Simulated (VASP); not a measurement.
# BAs (F-43m) in VASP: further runs, part 2 of 2

VASP 6.6.1. The steps go on from the part before.

### Step 4. Single point, PBE

This run uses another cell than the first one, of 11.81 Å³/atom, 0.849 times its volume.

INCAR reads:

```
PREC = Accurate
ENCUT = 500
EDIFF = 1E-6
ISMEAR = 0
SIGMA = 0.01
LREAL = F
LASPH = T
NELM = 120
ALGO = Normal
ISIF = 2
LWAVE = F
LCHARG = T
GGA = PE
LELF = T
LVHAR = T
NBANDS = 11
GGA_COMPAT = F
```

KPOINTS reads:

```
regular mesh
0
Gamma
  10 10 10
```

POSCAR reads:

```
BAs
1.0
    0.0000000000      2.2769802244      2.2769802244
    2.2769802244      0.0000000000      2.2769802244
    2.2769802244      2.2769802244      0.0000000000
B As
1 1
Direct
    0.0000000000      0.0000000000      0.0000000000
    0.7500000000      0.7500000000      0.7500000000
```

Potentials or basis: VASP PAW PBE potentials, release 64 (B, As).

Started as:

```
> cat potpaw_PBE.64/B/POTCAR potpaw_PBE.64/As/POTCAR > POTCAR
> mpirun -np 1 vasp_std > vasp.out
```

OUTCAR:

```text
PREC = Accurate
   ENCUT = 500
   EDIFF = 1E-6
   ISMEAR = 0
   LREAL = F
   LASPH = T
   NELM = 120
   ISIF = 2
   GGA = PE

 ion  position               nearest neighbor table
   1  0.000  0.000  0.000-   2 1.97   2 1.97   2 1.97   2 1.97
   2  0.750  0.750  0.750-   1 1.97   1 1.97   1 1.97   1 1.97

  LATTYP: Found a face centered cubic cell.
 ALAT       =     4.5539604488

  Lattice vectors:

 A1 = (   0.0000000000,   2.2769802244,   2.2769802244)
 A2 = (   2.2769802244,   0.0000000000,   2.2769802244)
 A3 = (   2.2769802244,   2.2769802244,   0.0000000000)

Analysis of symmetry for initial positions (statically):
=====================================================================
 Subroutine PRICEL returns:
 Original cell was already a primitive cell.

 Routine SETGRP: Setting up the symmetry group for a
 face centered cubic supercell.

 Subroutine GETGRP returns: Found 24 space group operations
 (whereof 24 operations were pure point group operations)
 out of a pool of 48 trial point group operations.

The static configuration has the point symmetry T_d .

Analysis of symmetry for dynamics (positions and initial velocities):
[... 165 lines left out ...]

 k-point     1 :       0.0000    0.0000    0.0000
  band No.  band energies     occupation
      1      -8.9879      2.00000
      2       7.8083      2.00000
      3       7.8083      2.00000
      4       7.8083      2.00000
      5      11.2845      0.00000
      6      11.2845      0.00000
      7      11.2845      0.00000
      8      14.3776      0.00000
      9      18.1697      0.00000
     10      21.3676      0.00000
     11      21.3676      0.00000
[... 309 lines left out ...]
 k-point    24 :       0.4000    0.3000    0.0000
  band No.  band energies     occupation
      1      -5.9410      2.00000
      2       0.9446      2.00000
      3       3.2043      2.00000
      4       3.7729      2.00000
      5       9.4197      0.00000
      6      11.2095      0.00000
      7      17.7305      0.00000
      8      17.8490      0.00000
      9      21.1693      0.00000
     10      24.6622      0.00000
     11      25.5873      0.00000

 [... further k-points ...]
[... 5 lines left out ...]
  --------------------------------------------------------------------------------------
  -------------------------------------------------------------------------------------
  Total        4.6124678      4.6124678      4.6124678      0.0000000      0.0000000     -0.0000000
  in kB      312.9941080    312.9941080    312.9941080      0.0000000      0.0000000     -0.0000000
  external PRESSURE =     312.9941080 kB  Pullay stress =       0.0000000 kB

 VOLUME and BASIS-vectors are now :
 -----------------------------------------------------------------------------
  energy-cutoff  :      500.00
  volume of cell :       23.61
      direct lattice vectors                 reciprocal lattice vectors
     0.000000000  2.276980224  2.276980224    -0.219589083  0.219589083  0.219589083
     2.276980224  0.000000000  2.276980224     0.219589083 -0.219589083  0.219589083
     2.276980224  2.276980224  0.000000000     0.219589083  0.219589083 -0.219589083

 POSITION                                       TOTAL-FORCE (eV/Angst)
 -----------------------------------------------------------------------------------
      0.00000      0.00000      0.00000        -0.000000     -0.000000      0.000000
      3.41547      3.41547      3.41547         0.000000      0.000000     -0.000000
 -----------------------------------------------------------------------------------
    total drift:                               -0.000000     -0.000000     -0.000000

  FREE ENERGIE OF THE ION-ELECTRON SYSTEM (eV)
  ---------------------------------------------------
  free  energy   TOTEN  =       -11.0460650680 eV

  energy  without entropy=      -11.0460650680  energy(sigma->0) =      -11.04606507
```

stdout:

```text
POSCAR found type information on POSCAR B As
 POSCAR found :  2 types and       2 ions
 scaLAPACK will be used
 LDA part: xc-table for (Slater+PW92), standard interpolation
 POSCAR, INCAR and KPOINTS ok, starting setup
 FFT: planning ... GRIDC
 FFT: planning ... GRID_SOFT
 FFT: planning ... GRID
 WAVECAR not read
 entering main loop
```

It took 17 s on 1 thread of Intel Xeon 8259CL, shared host; peak memory 0.14 GiB.

Results:

```yaml
Free_energy: -11.0461 eV
Pressure: 31.3 GPa
Band_gap_on_the_k_mesh: 1.02 eV, indirect (least direct gap 3.48 eV)
```

Levels at points of the mesh, in eV from the valence-band top:
| k point | band 1 | band 2 | band 3 | band 4 | band 5 | band 6 | band 7 | band 8 | band 9 |
| --- | --- | --- | --- | --- | --- | --- | --- | --- | --- |
| (0.00, 0.00, 0.00) | -16.80 | 0.00 | 0.00 | 0.00 | 3.48 | 3.48 | 3.48 | 6.57 | 10.36 |
| (0.50, 0.00, 0.00) | -13.37 | -9.92 | -2.08 | -2.08 | 3.59 | 4.94 | 4.94 | 9.09 | 13.85 |
| (0.50, 0.50, 0.00) | -11.82 | -9.38 | -4.71 | -4.71 | 1.22 | 1.30 | 12.80 | 12.80 | 14.23 |

### Step 5. Single point, PBE

INCAR reads:

```
PREC = Accurate
ENCUT = 500
EDIFF = 1E-6
ISMEAR = 0
SIGMA = 0.05
LREAL = False
LASPH = True
NELM = 120
ALGO = Normal
ISIF = 2
LWAVE = False
LCHARG = False
GGA = PE
NBANDS = 26
GGA_COMPAT = False
```

KPOINTS reads:

```
Automatic mesh
0
Gamma
  6 6 6
```

POSCAR reads:

```
BAs
1.0
    4.8088223222      0.0000000000      0.0000000000
    0.0000000000     -4.8088223222      0.0000000000
    0.0000000000      0.0000000000     -4.8088223222
B As
4 4
Direct
    0.0000000000      0.0000000000      0.0000000000
    0.5000000000      0.5000000000      0.0000000000
    0.5000000000      0.0000000000      0.5000000000
    0.0000000000      0.5000000000      0.5000000000
    0.7500000000      0.7500000000      0.7500000000
    0.2500000000      0.2500000000      0.7500000000
    0.2500000000      0.7500000000      0.2500000000
    0.7500000000      0.2500000000      0.2500000000
```

Started as:

```
> cat potpaw_PBE.64/B/POTCAR potpaw_PBE.64/As/POTCAR > POTCAR
> mpirun -np 1 vasp_std > vasp.out
```

It took 64 s on 1 thread of Intel Xeon 8259CL, shared host; peak memory 0.22 GiB.

It converged, with:

```yaml
Free_energy: -45.6536 eV
Pressure: 0.6 GPa
Band_gap_on_the_k_mesh: 1.20 eV
```

Levels at points of the mesh, in eV from the valence-band top:
```
           k point  band 12  band 13  band 14  band 15  band 16  band 17  band 18  band 19  band 20  band 21
(0.00, 0.00, 0.00)    -4.00    -4.00     0.00     0.00     0.00     1.45     1.45     1.45     1.46     1.46
(0.50, 0.00, 0.00)    -4.09    -2.65    -2.65    -2.65    -2.65     1.66     1.66     4.48     4.48     5.24
(0.50, 0.50, 0.00)    -4.99    -1.93    -1.93    -1.93    -1.93     3.47     3.47     3.47     3.47     6.04
(0.50, 0.50, 0.50)    -1.79    -1.79    -1.79    -1.79    -1.79     2.58     2.58     2.58     2.58     4.76
```

A k mesh can miss the band edges. Expect the measured gap to be larger: semilocal functionals such as PBE lack the derivative discontinuity.

### Step 6. Overview

```csv
task,cell,k mesh,cutoff (eV),smearing,gap on the mesh (eV),pressure (GPa)
relaxation of cell and atoms,"relaxed to 16 GPa from a = 3.401 Å, angles 60.0°, 2 atoms",10 × 10 × 10,500,gaussian 0.01 eV,1.10,16.0
single point,"a = 3.400, b = 3.400, c = 8.329 Å, angles 90.0, 90.0, 60.0°, 6 atoms",9 × 9 × 4,520,gaussian 0.05 eV,1.30,0.6
single point,"a = 3.220 Å, angles 60.0°, 2 atoms",10 × 10 × 10,500,gaussian 0.01 eV,1.02,31.3
single point,"a = 4.809 Å, 8 atoms",6 × 6 × 6,500,gaussian 0.05 eV,1.20,0.6
```

Alike in all rows: level PBE; potentials or basis VASP PAW PBE potentials, release 64 (B, As); no spin polarisation.

Caveats: the cell is relaxed towards a set pressure, so the enthalpy falls and the energy may rise (some runs).

Total energies depend on the potentials used, so only differences within one code and one set of settings carry meaning.
